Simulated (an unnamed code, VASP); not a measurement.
**Two plane-wave programs on SrO**

```
CELL_PARAMETERS angstrom
0.00000 2.63421 2.63421
2.63421 0.00000 2.63421
2.63421 2.63421 0.00000
ATOMIC_POSITIONS crystal
Sr 0.00000 0.00000 0.00000
O 0.50000 0.50000 0.50000
```

Alike in both runs: task single point; functional HSE06; k mesh 4 × 4 × 4; occupations fermi-dirac, width 0.05 eV; no spin polarisation.

|  | VASP | unnamed code |
| --- | --- | --- |
| version | VASP 6.6.1 | unnamed-code development build |
| potentials or method | VASP PAW PBE potentials, release 64 (Sr_sv, O), cutoff 520 eV | plane waves, PAW datasets (generated hard set |
| valence electrons in the cell | 16 | 16 |

VASP gave:

| Item | Value |
| --- | --- |
| gap on the k mesh at the Fermi level (eV) | 4.75 |

What did the unnamed code give for the same quantities?

gap on the k mesh at the Fermi level (eV): 4.79.

With one functional, cell and mesh, what is left measures potentials, basis and numerics.

The k mesh is coarse, so the values compare programs but aren't converged.

The command was `mpirun -np 1 vasp_std > vasp.out`.
